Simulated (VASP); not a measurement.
Set up this calculation in VASP 6.6.1, as the native input.

- Task: relaxation of volume and atoms at fixed shape
- Functional: PBEsol
- Potentials or basis: VASP PAW PBE potentials, release 64 (Zn, Mg, S)
- Cutoff: 600 eV
- k mesh: 1 × 1 × 1, shifted
- Occupations: fermi-dirac, width 0.05 eV
- Spin: no spin polarisation
- Dipole correction: no
- Further INCAR settings: LREAL = Auto; ALGO = Normal; EDIFF = 1e-06; ISYM = 0; IBRION = 2; EDIFFG = -0.03; NSW = 100; ISIF = 8

The structure of Mg3Zn5S8 lies in POSCAR:

```
Mg3Zn5S8
1.0
   10.9369370000      0.0000000000      0.0000000000
    0.0000000000     10.9369370000      0.0000000000
    0.0000000000      0.0000000000     10.9369370000
Zn Mg S
20 12 32
Direct
    0.0006880000      0.0030640000      0.0010410000
    0.9990220000      0.5005100000      0.0016210000
    0.9994250000      0.4977490000      0.5025160000
    0.5030160000      0.5015210000      0.0000200000
    0.5017270000      0.4998460000      0.4975450000
    0.2500680000      0.2471750000      0.0009620000
    0.2467890000      0.2511850000      0.5000150000
    0.7501870000      0.2481950000      0.9957500000
    0.7492450000      0.2497070000      0.4994150000
    0.7499940000      0.7484070000      0.9993680000
    0.2504190000      0.5021480000      0.2516210000
    0.2491000000      0.5006530000      0.7470260000
    0.7482720000      0.9996780000      0.2506290000
    0.7485860000      0.9982150000      0.7474050000
    0.7527040000      0.5021760000      0.2499200000
    0.7498050000      0.5014490000      0.7498910000
    0.9988170000      0.2494410000      0.2496260000
    0.9989380000      0.2482930000      0.7460450000
    0.5030760000      0.2510100000      0.2484210000
    0.4996430000      0.2513820000      0.7507010000
    0.9996700000      0.9984960000      0.4982260000
    0.5033630000      0.0021870000      0.0031560000
    0.4991290000      0.0017390000      0.4982380000
    0.2494420000      0.7492220000      0.0001760000
    0.2491940000      0.7505790000      0.4994270000
    0.7484950000      0.7506670000      0.4995390000
    0.2463820000      0.0023000000      0.2495360000
    0.2519250000      0.9979870000      0.7499550000
    0.0020980000      0.7497070000      0.2512600000
    0.0015270000      0.7500660000      0.7489020000
    0.5016920000      0.7494320000      0.2506930000
    0.4997740000      0.7511520000      0.7515280000
    0.1250990000      0.1223170000      0.1223760000
    0.1243540000      0.1247620000      0.6288870000
    0.1234540000      0.6212920000      0.1248840000
    0.1261940000      0.6269830000      0.6259740000
    0.6246080000      0.1268040000      0.1235830000
    0.6259180000      0.1220510000      0.6229700000
    0.6246100000      0.6253560000      0.1237240000
    0.6236060000      0.6227150000      0.6230500000
    0.3728230000      0.3743860000      0.1257690000
    0.3742530000      0.3768540000      0.6245000000
    0.3771130000      0.8776040000      0.1251740000
    0.3753590000      0.8767830000      0.6269360000
    0.8736650000      0.3715030000      0.1231300000
    0.8753780000      0.3770110000      0.6231330000
    0.8725180000      0.8728270000      0.1272290000
    0.8736350000      0.8800600000      0.6273190000
    0.3793610000      0.1268690000      0.3736400000
    0.3738870000      0.1225120000      0.8733620000
    0.3750630000      0.6214020000      0.3769340000
    0.3759820000      0.6255960000      0.8714750000
    0.8741710000      0.1249830000      0.3742250000
    0.8762310000      0.1246420000      0.8744600000
    0.8738170000      0.6217190000      0.3734310000
    0.8701300000      0.6262910000      0.8731830000
    0.1228970000      0.3741470000      0.3764740000
    0.1275520000      0.3754060000      0.8738720000
    0.1196990000      0.8734980000      0.3755850000
    0.1227860000      0.8774520000      0.8744660000
    0.6259500000      0.3731890000      0.3763510000
    0.6239290000      0.3771000000      0.8713990000
    0.6278360000      0.8760640000      0.3763070000
    0.6273330000      0.8765440000      0.8753990000
```

One way to write it, as run:

INCAR

```
SYSTEM = Mg3Zn5S8
ALGO     = Normal         ! electronic algorithm
EDIFF    = 1E-6           ! SCF threshold, eV
EDIFFG   = -0.03          ! ionic threshold
ENCUT    = 600            ! plane-wave cutoff, eV
GGA      = PS             ! functional
IBRION   = 2              ! ionic algorithm
ISIF     = 8              ! what is computed and relaxed
ISMEAR   = -1             ! smearing method
ISYM     = 0            
LASPH    = .TRUE.         ! aspherical terms in the spheres
LCHARG   = .FALSE.        ! write CHGCAR
LREAL    = Auto         
LUSENCCL = .FALSE.      
LWAVE    = .FALSE.        ! write WAVECAR
NELM     = 100            ! most SCF steps
NSW      = 100            ! ionic steps
PREC     = Accurate       ! precision mode
SIGMA    = 0.05           ! smearing width, eV
```

KPOINTS

```
Automatic mesh
0
Gamma
  1 1 1
  0.25 0.25 0.25
```

Potentials or basis: VASP PAW PBE potentials, release 64 (Zn, Mg, S).

Command:

```bash
$ cat potpaw_PBE.64/Zn/POTCAR potpaw_PBE.64/Mg/POTCAR potpaw_PBE.64/S/POTCAR > POTCAR
$ mpirun -np 1 vasp_std > vasp.out
```

It gave:

```json
{
  "Relaxed volume": "20.43 Å³/atom",
  "Relaxed cell": "a = 10.934 Å, b = 10.934 Å, c = 10.934 Å, α = 90.00°, β = 90.00°, γ = 90.00°",
  "Space group after relaxing (to 0.1 Å)": "P1 (No. 1)",
  "Energy gained by relaxing": "20.4 meV/atom",
  "Ionic steps": "12",
  "Pressure after relaxing": "0.0 GPa",
  "Largest force after relaxing": "0.027 eV/Å",
  "Band gap on the k mesh": "3.28 eV"
}
```

Caveat: the PAW data sets were made with another functional, which shifts forces and pressure a little; a shifted mesh leaves out Γ, where band edges can lie.

It took 43 min on 1 × NVIDIA H100 80GB with 1 thread of AMD EPYC 7R13 Processor (Zen 3), on a shared host, peak memory 2.6 GiB.
